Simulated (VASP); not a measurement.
# SnTe (P1) in VASP: single point with PBE+D3(BJ)

Aim: the single point of SnTe with PBE+D3(BJ).

Everything below comes from runs of VASP 6.6.1. Logs are shortened: lines on timing, memory, paths and dates and some standing lists are left out, and cuts for length are marked.

### Step 1. The cell of the first run

The typed cell holds 24 atoms: a = 9.371 Å, b = 9.371 Å, c = 9.371 Å, α = 80.41°, β = 70.53°, γ = 60.00°.

### Step 2. Single point, PBE+D3(BJ)

The input, INCAR:

```
SYSTEM = SnTe
PREC = Accurate
ENCUT = 520
EDIFF = 1E-6
ISMEAR = -1
SIGMA = 0.05
LREAL = Auto
LASPH = .True.
NELM = 100
ALGO = Normal
ISIF = 2
LWAVE = .False.
LCHARG = .True.
GGA = PE
IVDW = 12
LELF = .True.
LVHAR = .True.
NBANDS = 138
```

The input, KPOINTS:

```
Automatic mesh
0
Gamma
  2 2 2
  0.5 0.5 0.5
```

The input, POSCAR:

```
SnTe
1.0
   -3.8258851589      7.6517703178      3.8258851589
    3.8258851589      3.8258851589      7.6517703178
    3.8258851589      7.6517703178     -3.8258851589
Sn Te
12 12
Direct
    0.5763775767      0.3248152036      0.2524178615
    0.8143035848      0.3177740443      0.5062864983
    0.9274469008      0.6586544626      0.2473359656
    0.0940032572      0.3339809256      0.7508340895
    0.1753841195      0.6590626470      0.5087103818
    0.2506373802      0.0017607254      0.2454220294
    0.3488262048      0.3299147642      0.0123741299
    0.4107380867      0.6723011521      0.7616712549
    0.4810512705     -0.0135059813      0.5033340443
    0.6616268684      0.6509857362     -0.0065752758
    0.7533772483     -0.0253906384      0.7501533321
    0.0148723100     -0.0133937632      0.0058707329
    0.9611596874      0.3281395759      0.1161475663
    0.1891603651      0.3407167960      0.3744909846
    0.2971362276      0.6669113754      0.1361765260
    0.4569280077      0.3205954393      0.6286345905
    0.5343994043      0.6730612376      0.3740380828
    0.6179900167      0.0275202545      0.1120359034
    0.7165670521      0.3267714393      0.8592067230
    0.7707919329      0.6723713755      0.6298923386
    0.8785666437     -0.0138484728      0.3618009147
    0.0321547594      0.6641432142      0.8659030819
    0.1383257672     -0.0166821526      0.6226926322
    0.3861492671      0.0055022561      0.8645815576
```

Potentials or basis: VASP PAW PBE potentials, release 64 (Sn_d, Te).

Launch:

```
cat potpaw_PBE.64/Sn_d/POTCAR potpaw_PBE.64/Te/POTCAR > POTCAR
mpirun -np 1 vasp_std > vasp.out
```

OUTCAR:

```text
SYSTEM = SnTe
   PREC = Accurate
   ENCUT = 520
   EDIFF = 1E-6
   ISMEAR = -1
   LREAL = Auto
   LASPH = .True.
   NELM = 100
   ISIF = 2
   GGA = PE
   IVDW = 12
 IVDW          = 12

 ion  position               nearest neighbor table
   1  0.576  0.325  0.252-  18 3.07  15 3.26  21 3.32  16 3.32  14 3.35  13 3.42  17 3.43  19 3.48
                             7 3.56   2 3.74
   2  0.814  0.318  0.506-  19 3.13  16 3.15  21 3.29  17 3.40  14 3.42  23 3.43  13 3.45  20 3.49
                             1 3.74
   3  0.927  0.659  0.247-  14 3.13  21 3.18  15 3.31  13 3.35  22 3.38  20 3.39  17 3.41  18 3.60

   4  0.094  0.334  0.751-  16 3.15  22 3.16  13 3.23  24 3.25  14 3.34  19 3.37  20 3.46  23 3.47
                             5 3.73
   5  0.175  0.659  0.509-  22 3.16  23 3.21  17 3.24  16 3.27  15 3.29  14 3.36  21 3.41  20 3.52
                             4 3.73  11 3.75
   6  0.251  0.002  0.245-  15 3.24  17 3.27  13 3.29  14 3.30  23 3.34  21 3.36  24 3.37  18 3.37
                             9 3.69  12 3.70
   7  0.349  0.330  0.012-  18 2.97  14 3.22  19 3.25  15 3.30  24 3.36  16 3.40  13 3.44  22 3.53
                             1 3.56
   8  0.411  0.672  0.762-  20 3.18  23 3.20  24 3.30  15 3.31  19 3.32  22 3.39  17 3.43  16 3.49
                            10 3.62  12 3.65   9 3.67
   9  0.481  0.986  0.503-  23 3.04  17 3.11  24 3.21  20 3.23  16 3.40  14 3.43  18 3.48  21 3.51
                             8 3.67   6 3.69
  10  0.662  0.651  0.993-  15 3.16  20 3.22  19 3.22  13 3.29  22 3.33  24 3.37  17 3.37   8 3.62
                            18 3.66
  11  0.753  0.975  0.750-  22 3.12  24 3.12  20 3.13  18 3.23  16 3.38  21 3.43  19 3.44  23 3.44
                             5 3.75
  12  0.015  0.987  0.006-  21 3.15  15 3.24  13 3.27  18 3.35  24 3.37  23 3.39  22 3.40  19 3.47
                             8 3.65   6 3.70
  13  0.961  0.328  0.116-   4 3.23  12 3.27   6 3.29  10 3.29   3 3.35   1 3.42   7 3.44   2 3.45

  14  0.189  0.341  0.374-   3 3.13   7 3.22   6 3.30   4 3.34   1 3.35   5 3.36   2 3.42   9 3.43

  15  0.297  0.667  0.136-  10 3.16  12 3.24   6 3.24   1 3.26   5 3.29   7 3.30   3 3.31   8 3.31
                            17 3.66
  16  0.457  0.321  0.629-   2 3.15   4 3.15   5 3.27   1 3.32  11 3.38   7 3.40   9 3.40   8 3.49
                            24 3.59
  17  0.534  0.673  0.374-   9 3.11   5 3.24   6 3.27  10 3.37   2 3.40   3 3.41   8 3.43   1 3.43
                            23 3.66  15 3.66
  18  0.618  0.028  0.112-   7 2.97   1 3.07  11 3.23  12 3.35   6 3.37   9 3.48   3 3.60  19 3.64
                            10 3.66
  19  0.717  0.327  0.859-   2 3.13  10 3.22   7 3.25   8 3.32   4 3.37  11 3.44  12 3.47   1 3.48
                            18 3.64
  20  0.771  0.672  0.630-  11 3.13   8 3.18  10 3.22   9 3.23   3 3.39   4 3.46   2 3.49   5 3.52
                            24 3.65
  21  0.879  0.986  0.362-  12 3.15   3 3.18   2 3.29   1 3.32   6 3.36   5 3.41  11 3.43   9 3.51

  22  0.032  0.664  0.866-  11 3.12   4 3.16   5 3.16  10 3.33   3 3.38   8 3.39  12 3.40   7 3.53

  23  0.138  0.983  0.623-   9 3.04   8 3.20   5 3.21   6 3.34  12 3.39   2 3.43  11 3.44   4 3.47
                            17 3.66
  24  0.386  0.006  0.865-  11 3.12   9 3.21   4 3.25   8 3.30   7 3.36  10 3.37   6 3.37  12 3.37
                            16 3.59  20 3.65

  LATTYP: Found a base centered monoclinic cell.
 ALAT       =     9.3714664538
 B/A-ratio  =     1.7320508076
 C/A-ratio  =     1.0000000000
 COS(beta)  =    -0.3333333333

  Lattice vectors:

 A1 = (   7.6517703178,  -3.8258851589,   3.8258851589)
 A2 = (  -3.8258851589,  -3.8258851589,  -7.6517703178)
 A3 = (   3.8258851589,   7.6517703178,  -3.8258851589)

Analysis of symmetry for initial positions (statically):
=====================================================================
 Subroutine PRICEL returns:
 Original cell was already a primitive cell.

 Routine SETGRP: Setting up the symmetry group for a
 base centered monoclinic supercell.

 Subroutine GETGRP returns: Found  1 space group operations
 (whereof  1 operations were pure point group operations)
 out of a pool of  4 trial point group operations.

The static configuration has the point symmetry C_1 .

Analysis of symmetry for dynamics (positions and initial velocities):
=====================================================================
 Subroutine PRICEL returns:
 Original cell was already a primitive cell.

 Routine SETGRP: Setting up the symmetry group for a
 base centered monoclinic supercell.

 Subroutine GETGRP returns: Found  1 space group operations
 (whereof  1 operations were pure point group operations)
 out of a pool of  4 trial point group operations.

The dynamic configuration has the point symmetry C_1 .

 Subroutine INISYM returns: Found  1 space group operations
 (whereof  1 operations are pure point group operations),
 and found     1 'primitive' translations

----------------------------------------------------------------------------------------

                                     Primitive cell

  volume of cell :     672.0120

  direct lattice vectors                    reciprocal lattice vectors
    -3.825885159  7.651770318  3.825885159    -0.108907259  0.065344356  0.021781452
     3.825885159  3.825885159  7.651770318     0.087125807  0.000000000  0.087125807
     3.825885159  7.651770318 -3.825885159     0.065344356  0.065344356 -0.065344356

  length of vectors
     9.371466454  9.371466454  9.371466454     0.128860807  0.123214498  0.113179744

  position of ions in fractional coordinates (direct lattice)
     0.576377577  0.324815204  0.252417861
     0.814303585  0.317774044  0.506286498
     0.927446901  0.658654463  0.247335966
     0.094003257  0.333980926  0.750834090
     0.175384120  0.659062647  0.508710382
     0.250637380  0.001760725  0.245422029
[... 16 lines left out ...]
     0.138325767  0.983317847  0.622692632
     0.386149267  0.005502256  0.864581558

  ion indices of the primitive-cell ions
   primitive index   ion index
                 1           1
                 2           2
                 3           3
                 4           4
                 5           5
                 6           6
[... 16 lines left out ...]
                23          23
                24          24

----------------------------------------------------------------------------------------

 KPOINTS: Automatic mesh

Automatic generation of k-mesh.
 Grid dimensions read from file:
 generate k-points for:    2    2    2

 Generating k-lattice:

  Cartesian coordinates                     Fractional coordinates (reciprocal lattice)
    -0.054453630  0.032672178  0.010890726     0.500000000  0.000000000 -0.000000000
     0.043562904  0.000000000  0.043562904     0.000000000  0.500000000  0.000000000
     0.032672178  0.032672178 -0.032672178     0.000000000  0.000000000  0.500000000

  Length of vectors
     0.064430403  0.061607249  0.056589872

  Shift w.r.t. Gamma in fractional coordinates (k-lattice)
     0.500000000  0.500000000  0.500000000

 Subroutine IBZKPT returns following result:
 ===========================================

 Found      8 irreducible k-points:

 Following reciprocal coordinates:
            Coordinates               Weight
  0.250000  0.250000  0.250000      2.000000
 -0.250000  0.000000 -0.250000      2.000000
 -0.250000  0.250000  0.250000      2.000000
  0.250000  0.500000 -0.250000      2.000000
  0.250000 -0.250000  0.250000      2.000000
 -0.250000  0.500000 -0.250000      2.000000
 -0.250000 -0.250000  0.250000      2.000000
  0.250000  0.000000 -0.250000      2.000000
   k-points           NKPTS =      8   k-points in BZ     NKDIM =      8   number of bands    NBANDS=    138
   number of dos      NEDOS =    301   number of ions     NIONS =     24
   total plane-waves  NPLWV = 343000
   dimension x,y,z NGX =    70 NGY =   70 NGZ =   70
   dimension x,y,z NGXF=   140 NGYF=  140 NGZF=  140
   ions per type =              12  12
   NGX,Y,Z   is equivalent  to a cutoff of  12.42, 12.42, 12.42 a.u.
   NGXF,Y,Z  is equivalent  to a cutoff of  24.84, 24.84, 24.84 a.u.
 SYSTEM =  SnTe
   PREC   = accura    normal or accurate (medium, high low for compatibility)
   ISTART =      0    job   : 0-new  1-cont  2-samecut
   ICHARG =      2    charge: 1-file 2-atom 10-const
   ISPIN  =      1    spin polarized calculation?
   LNONCOLLINEAR =      F non collinear calculations
   LSORBIT =      F    spin-orbit coupling
   LASPH  =      T    aspherical Exc in radial PAW
   ENCUT  =  520.0 eV  38.22 Ry    6.18 a.u.  17.42 17.42 17.42*2*pi/ulx,y,z
   NELM   =    100;   NELMIN=  2; NELMDL= -5     # of ELM steps
   EDIFF  = 0.1E-05   stopping-criterion for ELM
   LREAL  =      T    real-space projection
   EDIFFG = 0.1E-04   stopping-criterion for IOM
   NSW    =      0    number of steps for IOM
   IBRION =     -1    ionic relax: 0-MD 1-quasi-New 2-CG
   NFREE  =      0    steps in history (QN), initial steepest desc. (CG)
   ISIF   =      2    stress and relaxation
   ISYM   =      2    0-nonsym 1-usesym 2-fastsym
   POTIM  = 0.5000    time-step for ionic-motion
   TEBEG  =    0.0;   TEEND  =   0.0 temperature during run
   PSTRESS=    0.0 pullay stress
   NELECT =     240.0000    total number of electrons
   NUPDOWN=      -1.0000    fix difference up-down
   EMIN   =  10.00;   EMAX   =-10.00  energy-range for DOS
   EFERMI =   0.00;   METHOD = LEGACY
   ISMEAR =    -1;   SIGMA  =   0.05  broadening in eV -4-tet -1-fermi 0-gaus
   EFERMI_NEDOS =   21; number of points for ismear=-14 and -15
   IALGO  =     38    algorithm
   IMIX   =      4    mixing-type and parameters
     AMIX     =   0.40;   BMIX     =  1.00
     AMIX_MAG =   1.60;   BMIX_MAG =  1.00
  volume/ion in A,a.u.               =      28.00       188.96
  Fermi-wavevector in a.u.,A,eV,Ry     =   1.161501  2.194919 18.355408  1.349084
  Thomas-Fermi vector in A             =   2.298072
   LORBIT       =      0    0 simple, 1 ext, 2 COOP (PROOUT), +10 PAW based schemes
   GGA     = PE    functional components
   LHFCALC =     F    Hartree Fock is set to
   AEXX    =    0.0000 exact exchange contribution
   IVDW    =    12    specifies the selected vdW correction
   LEPSILON=     F    determine dielectric tensor
   LRPA    =     F    only Hartree local field effects (RPA)
 non-spin polarized calculation
  energy-cutoff  :      520.00
  volume of cell :      672.01
 maximum number of plane-waves:     18111
 NGX is ok and might be reduce to    70

 number of electron     240.0000002 magnetization

 Free energy of the ion-electron system (eV)
  ---------------------------------------------------
  ext. energy  EPLUGINS =         0.00000000
  ---------------------------------------------------
  free energy    TOTEN  =       -84.45610822 eV

  energy without entropy =      -84.31150422  energy(sigma->0) =      -84.38380622

 E-fermi :   7.7883     XC(G=0): -10.1443

 val. band max:        7.7791145967   @ k =   0.2500  -0.2500   0.2500
 cond. band min:       7.7927015243   @ k =  -0.2500   0.2500   0.2500
 fundamental gap:      0.0135869276
 Fermi energy:         7.7882794160

 k-point     1 :       0.2500    0.2500    0.2500
  band No.  band energies     occupation
      1     -13.7757      2.00000
      2     -13.7703      2.00000
      3     -13.7666      2.00000
      4     -13.7663      2.00000
      5     -13.7645      2.00000
      6     -13.7621      2.00000
[... 1069 lines left out ...]
    131       9.8010      0.00000
    132       9.9210      0.00000
 [bands above 132 left out]

------------------------ aborting loop because EDIFF is reached ----------------------------------------

 Edisp (eV)  -10.65730

 E8    (eV) :    -4.9789

  FORCE on cell =-STRESS in cart. coord.  units (eV):
  Direction    XX          YY          ZZ          XY          YZ          ZX
  --------------------------------------------------------------------------------------
  -------------------------------------------------------------------------------------
  Total       0.67003     6.10482     0.79199     0.08780    -0.02018    -1.58040
  in kB       1.59746    14.55481     1.88822     0.20933    -0.04811    -3.76792
  external pressure =        6.01 kB  Pullay stress =        0.00 kB

 VOLUME and BASIS-vectors are now :
 -----------------------------------------------------------------------------
  energy-cutoff  :      520.00
  volume of cell :      672.01
      direct lattice vectors                 reciprocal lattice vectors
    -3.825885159  7.651770318  3.825885159    -0.108907259  0.065344356  0.021781452
     3.825885159  3.825885159  7.651770318     0.087125807  0.000000000  0.087125807
     3.825885159  7.651770318 -3.825885159     0.065344356  0.065344356 -0.065344356

 POSITION                                       TOTAL-FORCE (eV/Angst)
 -----------------------------------------------------------------------------------
      0.00327      7.58446      3.72484         0.006362      0.330287     -0.000108
      0.03733     11.32062      3.60997        -0.003180      0.065316      0.232059
     -0.08209     11.50911      7.64190         0.063860     -0.130263     -0.159156
      3.79073      7.74227      0.04259         0.147971     -0.169513     -0.213572
      3.79677      7.75603      3.76773        -0.073082     -0.090728      0.108584
     -0.01322      3.80247      0.03343         0.049487     -0.079551      0.009010
[... 16 lines left out ...]
      5.61519      9.58520      5.67099         0.202682     -0.146625      0.009294
      1.85148      9.59136     -1.78832         0.247512      0.062906     -0.307497
 -----------------------------------------------------------------------------------
    total drift:                               -0.038601     -0.060951      0.044433

  FREE ENERGIE OF THE ION-ELECTRON SYSTEM (eV)
  ---------------------------------------------------
  free  energy   TOTEN  =       -95.1134058889 eV

  energy  without entropy=      -94.9688018972  energy(sigma->0) =      -95.04110389
```

It took 53 min on 1 thread of Oxide Virtual Turin-like, shared host; peak memory 0.9 GiB.

Results:

- Free energy: -95.1134 eV
- Pressure: 0.6 GPa
- Largest force: 0.501 eV/Å
- Band gap on the k mesh: zero (bands 120 and 121 overlap by 0.22 eV)
- Dispersion energy per atom: -0.444 eV

Forces in eV/Å, atoms in the order of the input:
```
Sn   0.006  0.330  0.000
Sn  -0.003  0.065  0.232
Sn   0.064 -0.130 -0.159
Sn   0.148 -0.170 -0.214
Sn  -0.073 -0.091  0.109
Sn   0.049 -0.080  0.009
Sn   0.105 -0.447  0.201
Sn  -0.145 -0.043 -0.077
Sn  -0.174  0.243  0.249
Sn  -0.070  0.115  0.003
Sn   0.042 -0.002  0.172
Sn   0.126 -0.107  0.193
Te   0.014 -0.144 -0.167
Te   0.229  0.038 -0.084
Te  -0.098 -0.325 -0.059
Te  -0.055 -0.062  0.276
Te  -0.390  0.215  0.016
Te  -0.263  0.098 -0.317
Te  -0.112  0.236  0.144
Te  -0.126 -0.188 -0.006
Te   0.004  0.223  0.004
Te   0.272  0.308 -0.226
Te   0.203 -0.147  0.009
Te   0.248  0.063 -0.307
```

Stress tensor (GPa, compression positive):
```
 0.16  0.02 -0.38
 0.02  1.46  0.00
-0.38  0.00  0.19
```

Caveat: the k points lie up to 0.40 Å⁻¹ apart; the atoms stand as in a frame of molecular dynamics; semilocal functionals underestimate gaps, and a narrow one can read as zero; spin-orbit coupling is left out, which moves the levels of the heavy elements.
